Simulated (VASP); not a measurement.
# K (Fm-3m) in VASP: single point with LDA

Aim: the single point of K with LDA.

Program: VASP 6.6.1. These are calculated values, not measurements. Logs are shortened: lines on timing, memory, paths and dates and some standing lists are left out, and cuts for length are marked.

## 1. The cell of the first run

The structure is cubic, space group Fm-3m (No. 225). The conventional cell has a = 6.361 Å, b = 6.361 Å, c = 6.361 Å, α = 90.00°, β = 90.00°, γ = 90.00°. K (site symmetry m-3m) has 12 K at 4.50 Å within 5.9 Å.

This isn't the form of K at room conditions, which is bcc.

## 2. Single point, LDA (64.33 Å³/atom)

File POSCAR:

```
K
1.0
    0.0000000000      3.1802824005      3.1802824005
    3.1802824005      0.0000000000      3.1802824005
    3.1802824005      3.1802824005      0.0000000000
K
1
Direct
    0.0000000000      0.0000000000      0.0000000000
```

File INCAR.step1:

```
SYSTEM = K
PREC = Accurate ; ENCUT = 520
EDIFF = 1E-6 ; ISMEAR = -1
SIGMA = 0.08 ; LREAL = .False.
LASPH = .True. ; NELM = 60
ALGO = Normal ; ISIF = 2
LWAVE = .False. ; LCHARG = .True.
GGA = CA ; NBANDS = 10
```

File KPOINTS.step1:

```
Automatic mesh
0
Gamma
  12 12 12
  0 0 0
```

File INCAR.step2:

```
SYSTEM = K
PREC = Accurate ; ENCUT = 520
EDIFF = 1E-6 ; ISMEAR = -5
SIGMA = 0.08 ; LREAL = .False.
LASPH = .True. ; NELM = 60
ALGO = Normal ; ISIF = 2
LWAVE = .False. ; LCHARG = .False.
GGA = CA ; LORBIT = 10
NEDOS = 2001 ; ICHARG = 11
```

File KPOINTS.step2:

```
Automatic mesh
0
Gamma
  18 18 18
  0 0 0
```

Potentials or basis: VASP PAW LDA potentials, release 64 (K_sv).

On the command line:

```sh
cat potpaw_LDA.64/K_sv/POTCAR > POTCAR
cp INCAR.step1 INCAR
cp KPOINTS.step1 KPOINTS
mpirun -np 1 vasp_std > vasp.out
cp INCAR.step2 INCAR
cp KPOINTS.step2 KPOINTS
mpirun -np 1 vasp_std > vasp.out
```

OUTCAR:

```text
SYSTEM = K
   PREC = Accurate
   ENCUT = 520
   EDIFF = 1E-6
   ISMEAR = -5
   LREAL = .False.
   LASPH = .True.
   NELM = 60
   ISIF = 2
   GGA = CA
   LORBIT = 10
   ICHARG = 11

 ion  position               nearest neighbor table
   1  0.000  0.000  0.000-

  LATTYP: Found a face centered cubic cell.
 ALAT       =     6.3605648010

  Lattice vectors:

 A1 = (   0.0000000000,   3.1802824005,   3.1802824005)
 A2 = (   3.1802824005,   0.0000000000,   3.1802824005)
 A3 = (   3.1802824005,   3.1802824005,   0.0000000000)

Analysis of symmetry for initial positions (statically):
=====================================================================
 Subroutine PRICEL returns:
 Original cell was already a primitive cell.

 Routine SETGRP: Setting up the symmetry group for a
 face centered cubic supercell.

 Subroutine GETGRP returns: Found 48 space group operations
 (whereof 48 operations were pure point group operations)
 out of a pool of 48 trial point group operations.

The static configuration has the point symmetry O_h .

Analysis of symmetry for dynamics (positions and initial velocities):
=====================================================================
 Subroutine PRICEL returns:
 Original cell was already a primitive cell.

 Routine SETGRP: Setting up the symmetry group for a
 face centered cubic supercell.

 Subroutine GETGRP returns: Found 48 space group operations
 (whereof 48 operations were pure point group operations)
 out of a pool of 48 trial point group operations.

The dynamic configuration has the point symmetry O_h .

 Subroutine INISYM returns: Found 48 space group operations
 (whereof 48 operations are pure point group operations),
 and found     1 'primitive' translations

----------------------------------------------------------------------------------------

                                     Primitive cell

  volume of cell :      64.3320

  direct lattice vectors                    reciprocal lattice vectors
     0.000000000  3.180282400  3.180282400    -0.157218743  0.157218743  0.157218743
     3.180282400  0.000000000  3.180282400     0.157218743 -0.157218743  0.157218743
     3.180282400  3.180282400  0.000000000     0.157218743  0.157218743 -0.157218743

  length of vectors
     4.497598503  4.497598503  4.497598503     0.272310850  0.272310850  0.272310850

  position of ions in fractional coordinates (direct lattice)
     0.000000000  0.000000000  0.000000000

  ion indices of the primitive-cell ions
   primitive index   ion index
                 1           1

----------------------------------------------------------------------------------------

 KPOINTS: Automatic mesh

Automatic generation of k-mesh.
 Grid dimensions read from file:
 generate k-points for:   18   18   18

 Generating k-lattice:

  Cartesian coordinates                     Fractional coordinates (reciprocal lattice)
    -0.008734375  0.008734375  0.008734375     0.055555556  0.000000000  0.000000000
     0.008734375 -0.008734375  0.008734375     0.000000000  0.055555556  0.000000000
     0.008734375  0.008734375 -0.008734375     0.000000000  0.000000000  0.055555556

  Length of vectors
     0.015128381  0.015128381  0.015128381

  Shift w.r.t. Gamma in fractional coordinates (k-lattice)
     0.000000000  0.000000000  0.000000000

 TETIRR: Found    806 inequivalent tetrahedra from    34992

 Subroutine IBZKPT returns following result:
 ===========================================

 Found    195 irreducible k-points:

 Following reciprocal coordinates:
            Coordinates               Weight
  0.000000  0.000000  0.000000      1.000000
  0.055556  0.000000  0.000000      8.000000
  0.111111  0.000000  0.000000      8.000000
  0.166667  0.000000  0.000000      8.000000
  0.222222  0.000000  0.000000      8.000000
  0.277778  0.000000  0.000000      8.000000
[... 16 lines left out ...]
 -0.277778  0.055556  0.000000     24.000000
 -0.222222  0.055556  0.000000     24.000000
 [... further k-points ...]
   k-points           NKPTS =    195   k-points in BZ     NKDIM =    195   number of bands    NBANDS=      8
   number of dos      NEDOS =   2001   number of ions     NIONS =      1
   total plane-waves  NPLWV =  46656
   dimension x,y,z NGX =    36 NGY =   36 NGZ =   36
   dimension x,y,z NGXF=    72 NGYF=   72 NGZF=   72
   ions per type =               1
   NGX,Y,Z   is equivalent  to a cutoff of  13.31, 13.31, 13.31 a.u.
   NGXF,Y,Z  is equivalent  to a cutoff of  26.61, 26.61, 26.61 a.u.
 SYSTEM =  K
   PREC   = accura    normal or accurate (medium, high low for compatibility)
   ISTART =      0    job   : 0-new  1-cont  2-samecut
   ICHARG =     11    charge: 1-file 2-atom 10-const
   ISPIN  =      1    spin polarized calculation?
   LNONCOLLINEAR =      F non collinear calculations
   LSORBIT =      F    spin-orbit coupling
   LASPH  =      T    aspherical Exc in radial PAW
   ENCUT  =  520.0 eV  38.22 Ry    6.18 a.u.   8.36  8.36  8.36*2*pi/ulx,y,z
   NELM   =     60;   NELMIN=  2; NELMDL=  0     # of ELM steps
   EDIFF  = 0.1E-05   stopping-criterion for ELM
   LREAL  =      F    real-space projection
   EDIFFG = 0.1E-04   stopping-criterion for IOM
   NSW    =      0    number of steps for IOM
   IBRION =     -1    ionic relax: 0-MD 1-quasi-New 2-CG
   NFREE  =      0    steps in history (QN), initial steepest desc. (CG)
   ISIF   =      2    stress and relaxation
   ISYM   =      2    0-nonsym 1-usesym 2-fastsym
   POTIM  = 0.5000    time-step for ionic-motion
   TEBEG  =    0.0;   TEEND  =   0.0 temperature during run
   PSTRESS=    0.0 pullay stress
   NELECT =       9.0000    total number of electrons
   NUPDOWN=      -1.0000    fix difference up-down
   EMIN   =  10.00;   EMAX   =-10.00  energy-range for DOS
   EFERMI =   0.00;   METHOD = LEGACY
   ISMEAR =    -5;   SIGMA  =   0.08  broadening in eV -4-tet -1-fermi 0-gaus
   EFERMI_NEDOS =   21; number of points for ismear=-14 and -15
   IALGO  =     38    algorithm
   IMIX   =      4    mixing-type and parameters
     AMIX     =   0.40;   BMIX     =  1.00
     AMIX_MAG =   1.60;   BMIX_MAG =  1.00
  volume/ion in A,a.u.               =      64.33       434.13
  Fermi-wavevector in a.u.,A,eV,Ry     =   0.849859  1.606000  9.826938  0.722260
  Thomas-Fermi vector in A             =   1.965745
   LORBIT       =     10    0 simple, 1 ext, 2 COOP (PROOUT), +10 PAW based schemes
   GGA     = CA    functional components
   LHFCALC =     F    Hartree Fock is set to
   AEXX    =    0.0000 exact exchange contribution
   IVDW    =     0    specifies the selected vdW correction
   LEPSILON=     F    determine dielectric tensor
   LRPA    =     F    only Hartree local field effects (RPA)
 non-spin polarized calculation
 Fermi weights with tetrahedron method with Bloechl corrections
  energy-cutoff  :      520.00
  volume of cell :       64.33
 maximum number of plane-waves:      1763
 NGX is ok and might be reduce to    36

 number of electron       8.9999999 magnetization

 Free energy of the ion-electron system (eV)
  ---------------------------------------------------
  ext. energy  EPLUGINS =         0.00000000
  ---------------------------------------------------
  free energy    TOTEN  =        -1.16533479 eV

  energy without entropy =       -1.16533479  energy(sigma->0) =       -1.16533479

 E-fermi :   0.0125     XC(G=0):  -6.2244

 val. band max:       -0.0088678708   @ k =   0.5000   0.2222   0.0556
 cond. band min:       0.0072539645   @ k =   0.5000   0.1111   0.0556
 fundamental gap:      0.0161218353
 Fermi energy:         0.0125369325

 k-point     1 :       0.0000    0.0000    0.0000
  band No.  band energies     occupation
      1     -31.7442      2.00000
      2     -15.4127      2.00000
      3     -15.4127      2.00000
      4     -15.4127      2.00000
      5      -2.3690      2.00000
      6       4.2018      0.00000
      7       4.2018      0.00000
      8       4.2018      0.00000

 k-point     2 :       0.0556    0.0000    0.0000
  band No.  band energies     occupation
      1     -31.7440      2.00000
      2     -15.4161      2.00000
      3     -15.4132      2.00000
      4     -15.4132      2.00000
      5      -2.3280      2.00000
      6       4.0991      0.00000
      7       4.2197      0.00000
      8       4.2197      0.00000

 k-point     3 :       0.1111    0.0000    0.0000
  band No.  band energies     occupation
      1     -31.7433      2.00000
      2     -15.4260      2.00000
      3     -15.4145      2.00000
      4     -15.4145      2.00000
      5      -2.2062      2.00000
      6       3.8265      0.00000
      7       4.2650      0.00000
      8       4.2650      0.00000

 k-point     4 :       0.1667    0.0000    0.0000
  band No.  band energies     occupation
      1     -31.7423      2.00000
      2     -15.4410      2.00000
      3     -15.4165      2.00000
      4     -15.4165      2.00000
      5      -2.0065      2.00000
      6       3.4482      0.00000
      7       4.3088      0.00000
      8       4.3088      0.00000

 k-point     5 :       0.2222    0.0000    0.0000
  band No.  band energies     occupation
      1     -31.7411      2.00000
      2     -15.4594      2.00000
      3     -15.4190      2.00000
      4     -15.4190      2.00000
      5      -1.7338      2.00000
      6       3.0106      0.00000
      7       4.3071      0.00000
      8       4.3072      0.00000
[... 177 lines left out ...]
 k-point    22 :      -0.3333    0.0556    0.0000
  band No.  band energies     occupation
      1     -31.7380      2.00000
      2     -15.5015      2.00000
      3     -15.4283      2.00000
      4     -15.4240      2.00000
      5      -0.8235      2.00000
      6       1.8869      0.00000
      7       3.9858      0.00000
      8       4.1643      0.00000

 k-point    23 :      -0.2778    0.0556    0.0000
  band No.  band energies     occupation
      1     -31.7392      2.00000
      2     -15.4848      2.00000
      3     -15.4261      2.00000
      4     -15.4213      2.00000
      5      -1.2356      2.00000
      6       2.3844      0.00000
      7       4.0698      0.00000
      8       4.2740      0.00000

 k-point    24 :      -0.2222    0.0556    0.0000
  band No.  band energies     occupation
      1     -31.7405      2.00000
      2     -15.4662      2.00000
      3     -15.4234      2.00000
      4     -15.4187      2.00000
      5      -1.5937      2.00000
      6       2.8575      0.00000
      7       4.1517      0.00000
      8       4.3711      0.00000

 [... further k-points ...]

------------------------ aborting loop because EDIFF is reached ----------------------------------------

  FORCE on cell =-STRESS in cart. coord.  units (eV):
  Direction    XX          YY          ZZ          XY          YZ          ZX
  --------------------------------------------------------------------------------------
  -------------------------------------------------------------------------------------
  Total       -0.0101073     -0.0101073     -0.0101073      0.0000000      0.0000000      0.0000000
  in kB       -0.2517211     -0.2517211     -0.2517211      0.0000000      0.0000000      0.0000000
  external PRESSURE =      -0.2517211 kB  Pullay stress =       0.0000000 kB

 VOLUME and BASIS-vectors are now :
 -----------------------------------------------------------------------------
  energy-cutoff  :      520.00
  volume of cell :       64.33
      direct lattice vectors                 reciprocal lattice vectors
     0.000000000  3.180282400  3.180282400    -0.157218743  0.157218743  0.157218743
     3.180282400  0.000000000  3.180282400     0.157218743 -0.157218743  0.157218743
     3.180282400  3.180282400  0.000000000     0.157218743  0.157218743 -0.157218743

 POSITION                                       TOTAL-FORCE (eV/Angst)
 -----------------------------------------------------------------------------------
      0.00000      0.00000      0.00000         0.000000      0.000000      0.000000
 -----------------------------------------------------------------------------------
    total drift:                               -0.000000      0.000000      0.000000

  FREE ENERGIE OF THE ION-ELECTRON SYSTEM (eV)
  ---------------------------------------------------
  free  energy   TOTEN  =        -1.1653347931 eV

  energy  without entropy=       -1.1653347931  energy(sigma->0) =       -1.16533479

 total charge

# of ion       s       p       d       tot
------------------------------------------
    1        1.985   5.538   0.007   7.530
```

It took 75 s on 1 thread of Intel Xeon Platinum 8275CL at 3.00GHz (Skylake/Cascade Lake), shared host; peak memory 0.23 GiB.

Results:

* Valence electrons inside the program's atomic spheres: K 7.53
